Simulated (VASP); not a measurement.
# BaNa2MnP2O8 (P-3m1) in VASP: single point with PBE

Aim: the single point of BaNa2MnP2O8 with PBE.

All numbers are computed with VASP 6.6.1; they aren't measurements. Logs are shortened: lines on timing, memory, paths and dates and some standing lists are left out, and cuts for length are marked.

### 1 The cell of the first run

It takes space group P-3m1 (No. 164, trigonal). Conventional cell: a = 5.457 Å, b = 5.457 Å, c = 7.126 Å, α = 90.00°, β = 90.00°, γ = 120.00°. Within 3.5 Å of Na (site symmetry 3m) lie 10 O at 2.38 to 3.03 Å and 4 P at 3.21 Å and 3 Mn at 3.41 Å. Ba (site symmetry -3m) has 12 O at 2.78 to 3.15 Å and 6 P at 3.56 Å and 2 Mn at 3.56 Å within 3.7 Å. Within 2.9 Å of Mn (site symmetry -3m) lie 6 O at 2.16 Å. Within 2.0 Å of P (site symmetry 3m) lie 4 O at 1.54 to 1.56 Å. Within 2.0 Å of O (site symmetry 3m) lie 1 P at 1.54 Å. O (site symmetry m) has 1 P at 1.56 Å and 1 Mn at 2.16 Å within 2.2 Å.

### 2 Single point, PBE, collinear spin, ferromagnetic start

INCAR

```
SYSTEM = BaNa2MnP2O8
  PREC = Accurate
  ENCUT = 600
  EDIFF = 1E-6
  ISMEAR = 0
  SIGMA = 0.05
  LREAL = .FALSE.
  LASPH = .TRUE.
  NELM = 200
  ALGO = Normal
  ISIF = 2
  LWAVE = .FALSE.
  LCHARG = .FALSE.
  ISPIN = 2
  MAGMOM = 0 0 0 5 0 0 0 0 0 0 0 0 0 0
  LORBIT = 11
  LMAXMIX = 4
  GGA = PE
  NBANDS = 64
  GGA_COMPAT = .FALSE.
```

KPOINTS

```
Automatic mesh
0
G
  4 4 4
  0 0 0
```

POSCAR

```
BaNa2MnP2O8
1.0
    5.4573355813      0.0000000000      0.0000000000
   -2.7286677907      4.7261912504      0.0000000000
    0.0000000000      0.0000000000      7.1259158989
Na Ba Mn P O
2 1 1 2 8
Direct
    0.3333333333      0.6666666667      0.1831213587
    0.6666666667      0.3333333333      0.8168786413
    0.0000000000      0.0000000000      0.5000000000
    0.0000000000      0.0000000000      0.0000000000
    0.3333333333      0.6666666667      0.7327356891
    0.6666666667      0.3333333333      0.2672643109
    0.3333333333      0.6666666667      0.5168831085
    0.6666666667      0.3333333333      0.4831168915
    0.8212512816      0.6425025633      0.1893137587
    0.8212512816      0.1787487184      0.1893137587
    0.3574974367      0.1787487184      0.1893137587
    0.1787487184      0.3574974367      0.8106862413
    0.1787487184      0.8212512816      0.8106862413
    0.6425025633      0.8212512816      0.8106862413
```

Potentials or basis: VASP PAW PBE potentials, release 64 (Na_pv, Ba_sv, Mn_pv, P, O).

Launch:

```sh
> cat potpaw_PBE.64/Na_pv/POTCAR potpaw_PBE.64/Ba_sv/POTCAR potpaw_PBE.64/Mn_pv/POTCAR potpaw_PBE.64/P/POTCAR potpaw_PBE.64/O/POTCAR > POTCAR
> mpirun -np 1 vasp_std > vasp.out
```

OUTCAR:

```text
SYSTEM = BaNa2MnP2O8
   PREC = Accurate
   ENCUT = 600
   EDIFF = 1E-6
   ISMEAR = 0
   LREAL = .FALSE.
   LASPH = .TRUE.
   NELM = 200
   ISIF = 2
   ISPIN = 2
   LORBIT = 11
   GGA = PE

 ion  position               nearest neighbor table
   1  0.333  0.667  0.183-   7 2.38
   2  0.667  0.333  0.817-   8 2.38
   3  0.000  0.000  0.500-  11 2.78  14 2.78  12 2.78   9 2.78  13 2.78  10 2.78   7 3.15   8 3.15
                             8 3.15   7 3.15   8 3.15   7 3.15   5 3.56   6 3.56   5 3.56   6 3.56
   4  0.000  0.000  0.000-  11 2.16  14 2.16  12 2.16   9 2.16  13 2.16  10 2.16   3 3.56   3 3.56

   5  0.333  0.667  0.733-   7 1.54  13 1.56  14 1.56  12 1.56   3 3.56   3 3.56   3 3.56
   6  0.667  0.333  0.267-   8 1.54  10 1.56  11 1.56   9 1.56   3 3.56   3 3.56   3 3.56
   7  0.333  0.667  0.517-   5 1.54   1 2.38   3 3.15   3 3.15   3 3.15
   8  0.667  0.333  0.483-   6 1.54   2 2.38   3 3.15   3 3.15   3 3.15
   9  0.821  0.643  0.189-   6 1.56   4 2.16   3 2.78
  10  0.821  0.179  0.189-   6 1.56   4 2.16   3 2.78
  11  0.357  0.179  0.189-   6 1.56   4 2.16   3 2.78
  12  0.179  0.357  0.811-   5 1.56   4 2.16   3 2.78
  13  0.179  0.821  0.811-   5 1.56   4 2.16   3 2.78
  14  0.643  0.821  0.811-   5 1.56   4 2.16   3 2.78

  LATTYP: Found a hexagonal cell.
 ALAT       =     5.4573355813
 C/A-ratio  =     1.3057499933

  Lattice vectors:

 A1 = (   5.4573355813,   0.0000000000,   0.0000000000)
 A2 = (  -2.7286677907,   4.7261912504,   0.0000000000)
 A3 = (   0.0000000000,   0.0000000000,   7.1259158989)

Analysis of symmetry for initial positions (statically):
=====================================================================
 Subroutine PRICEL returns:
 Original cell was already a primitive cell.

 Routine SETGRP: Setting up the symmetry group for a
 hexagonal supercell.

 Subroutine GETGRP returns: Found 12 space group operations
 (whereof 12 operations were pure point group operations)
 out of a pool of 24 trial point group operations.

The static configuration has the point symmetry D_3d.

Analysis of symmetry for dynamics (positions and initial velocities):
=====================================================================
 Subroutine PRICEL returns:
 Original cell was already a primitive cell.

 Routine SETGRP: Setting up the symmetry group for a
 hexagonal supercell.
[... 193 lines left out ...]
      3     -45.8213      1.00000
      4     -22.8778      1.00000
      5     -19.8168      1.00000
      6     -19.8132      1.00000
[... 795 lines left out ...]
     58      11.1457      0.00000
     59      11.2045      0.00000
 Fermi energy:         3.8330378387

 spin component 2

 k-point     1 :       0.0000    0.0000    0.0000
  band No.  band energies     occupation
      1     -40.9478      1.00000
      2     -40.9379      1.00000
      3     -40.9379      1.00000
      4     -22.8773      1.00000
      5     -19.8167      1.00000
      6     -19.8136      1.00000
[... 795 lines left out ...]
     58      11.2806      0.00000
     59      11.3542      0.00000
 [bands above 59 left out]

------------------------ aborting loop because EDIFF is reached ----------------------------------------

  FORCE on cell =-STRESS in cart. coord.  units (eV):
  Direction    XX          YY          ZZ          XY          YZ          ZX
  --------------------------------------------------------------------------------------
  -------------------------------------------------------------------------------------
  Total        0.0486777      0.0486777      0.1365989     -0.0000000      0.0000000      0.0000000
  in kB        0.4243343      0.4243343      1.1907622     -0.0000000      0.0000000      0.0000000
  external PRESSURE =       0.6798103 kB  Pullay stress =       0.0000000 kB

 VOLUME and BASIS-vectors are now :
 -----------------------------------------------------------------------------
  energy-cutoff  :      600.00
  volume of cell :      183.79
      direct lattice vectors                 reciprocal lattice vectors
     5.457335581  0.000000000  0.000000000     0.183239602  0.105793434  0.000000000
    -2.728667791  4.726191250  0.000000000     0.000000000  0.211586867  0.000000000
     0.000000000  0.000000000  7.125915899     0.000000000  0.000000000  0.140332838

 POSITION                                       TOTAL-FORCE (eV/Angst)
 -----------------------------------------------------------------------------------
     -0.00000      3.15079      1.30491        -0.000000     -0.000000      0.021817
      2.72867      1.57540      5.82101         0.000000     -0.000000     -0.021817
      0.00000      0.00000      3.56296         0.000000     -0.000000      0.000000
      0.00000      0.00000      0.00000        -0.000000     -0.000000      0.000000
     -0.00000      3.15079      5.22141         0.000000     -0.000000      0.064882
      2.72867      1.57540      1.90450        -0.000000     -0.000000     -0.064882
     -0.00000      3.15079      3.68327        -0.000000     -0.000000      0.038565
      2.72867      1.57540      3.44265         0.000000     -0.000000     -0.038565
      2.72867      3.03659      1.34903         0.000000     -0.092343     -0.008148
      3.99410      0.84480      1.34903        -0.079972      0.046172     -0.008148
      1.46324      0.84480      1.34903         0.079972      0.046172     -0.008148
      0.00000      1.68960      5.77688        -0.000000      0.092343      0.008148
     -1.26543      3.88139      5.77688         0.079972     -0.046172      0.008148
      1.26543      3.88139      5.77688        -0.079972     -0.046172      0.008148
 -----------------------------------------------------------------------------------
    total drift:                                0.000000      0.000000      0.000000

  FREE ENERGIE OF THE ION-ELECTRON SYSTEM (eV)
  ---------------------------------------------------
  free  energy   TOTEN  =       -96.6885350481 eV

  energy  without entropy=      -96.6885350481  energy(sigma->0) =      -96.68853505

 total charge

# of ion       s       p       d       tot
------------------------------------------
    1        0.032   5.973   0.000   6.004
    2        0.032   5.973   0.000   6.004
    3        1.997   5.644   0.231   7.872
    4        0.168   6.158   4.956  11.282
    5        0.912   1.494   0.000   2.405
    6        0.912   1.494   0.000   2.405
    7        1.562   3.560   0.000   5.122
    8        1.562   3.560   0.000   5.122
    9        1.556   3.584   0.000   5.141
   10        1.556   3.584   0.000   5.141
   11        1.556   3.584   0.000   5.141
   12        1.556   3.584   0.000   5.141
   13        1.556   3.584   0.000   5.141
   14        1.556   3.584   0.000   5.141
--------------------------------------------------
tot         16.515  55.361   5.186  77.063

 magnetization (x)

# of ion       s       p       d       tot
------------------------------------------
    1       -0.000  -0.000   0.000  -0.000
    2       -0.000  -0.000   0.000  -0.000
    3        0.000   0.000   0.000   0.001
    4        0.019   0.020   4.471   4.510
    5        0.007   0.012   0.000   0.019
    6        0.007   0.012   0.000   0.019
    7        0.001   0.009   0.000   0.010
    8        0.001   0.009   0.000   0.010
    9        0.006   0.024   0.000   0.030
   10        0.006   0.024   0.000   0.030
   11        0.006   0.024   0.000   0.030
   12        0.006   0.024   0.000   0.030
   13        0.006   0.024   0.000   0.030
   14        0.006   0.024   0.000   0.030
--------------------------------------------------
tot          0.071   0.208   4.471   4.750
```

stdout:

```text
POSCAR found type information on POSCAR NaBaMnP O
 POSCAR found :  5 types and      14 ions
 scaLAPACK will be used
 LDA part: xc-table for (Slater+PW92), standard interpolation
 POSCAR, INCAR and KPOINTS ok, starting setup
 FFT: planning ... GRIDC
 FFT: planning ... GRID_SOFT
 FFT: planning ... GRID
 WAVECAR not read
 entering main loop
```

Wall time 5.5 min (1 thread of Intel Xeon Platinum 8488C (Sapphire Rapids), shared host); peak memory 0.65 GiB.

Results:

| Quantity | Value |
| --- | --- |
| Free energy | -96.6885 eV |
| Pressure | 0.1 GPa |
| Largest force | 0.093 eV/Å |
| Band gap on the k mesh | 2.36 eV (least direct gap 2.42 eV) |
| Net moment | 5.00 μB per cell |
| Site moments | Na -0.00; Ba +0.00; Mn +4.51; P +0.02; O +0.01, +0.03 (each value once) μB |
| Valence electrons inside the program's atomic spheres | Na 6.00; Ba 7.87; Mn 11.28; P 2.40; O 5.12, 5.14 (each value once) |

Forces on the atoms (eV/Å):
```
Na   0.000  0.000  0.022
Na   0.000  0.000 -0.022
Ba   0.000  0.000  0.000
Mn   0.000  0.000  0.000
P    0.000  0.000  0.065
P    0.000  0.000 -0.065
O    0.000  0.000  0.039
O    0.000  0.000 -0.039
O    0.000 -0.092 -0.008
O   -0.080  0.046 -0.008
O    0.080  0.046 -0.008
O    0.000  0.092  0.008
O    0.080 -0.046  0.008
O   -0.080 -0.046  0.008
```

Stress tensor (GPa, compression positive):
```
0.04 0.00 0.00
0.00 0.04 0.00
0.00 0.00 0.12
```

Levels at points of the mesh, in eV from the valence-band top:
Spin up:
| k point | band 46 | band 47 | band 48 | band 49 | band 50 | band 51 | band 52 | band 53 | band 54 | band 55 |
| --- | --- | --- | --- | --- | --- | --- | --- | --- | --- | --- |
| (0.00, 0.00, 0.00) | -1.51 | -1.40 | -1.40 | -0.06 | -0.06 | 2.86 | 4.98 | 5.86 | 5.86 | 5.94 |
| (0.50, 0.00, 0.00) | -1.41 | -1.01 | -0.98 | -0.37 | 0.00 | 4.99 | 5.04 | 5.38 | 5.72 | 6.19 |
| (0.00, 0.00, 0.50) | -1.48 | -1.38 | -1.38 | -0.01 | -0.01 | 3.99 | 4.30 | 5.16 | 5.83 | 5.83 |
| (0.50, 0.00, 0.50) | -1.40 | -0.96 | -0.90 | -0.35 | -0.03 | 4.86 | 4.99 | 5.48 | 5.73 | 6.30 |
Spin down:
| k point | band 41 | band 42 | band 43 | band 44 | band 45 | band 46 | band 47 | band 48 | band 49 | band 50 |
| --- | --- | --- | --- | --- | --- | --- | --- | --- | --- | --- |
| (0.00, 0.00, 0.00) | -2.04 | -1.95 | -1.95 | -1.92 | -1.75 | 2.36 | 2.72 | 2.72 | 3.14 | 3.89 |
| (0.50, 0.00, 0.00) | -2.63 | -2.29 | -2.12 | -1.86 | -1.77 | 2.68 | 2.88 | 2.94 | 3.54 | 3.91 |
| (0.00, 0.00, 0.50) | -2.34 | -1.92 | -1.77 | -1.77 | -1.76 | 2.59 | 2.72 | 2.72 | 3.90 | 3.90 |
| (0.50, 0.00, 0.50) | -2.36 | -2.23 | -2.16 | -1.98 | -1.93 | 2.70 | 2.88 | 2.99 | 3.54 | 3.92 |

Caveat: spin-orbit coupling is left out, which moves the levels of the heavy elements; a cell with one magnetic atom can't hold antiferromagnetic order, which such compounds often take. A k mesh can miss the band edges.
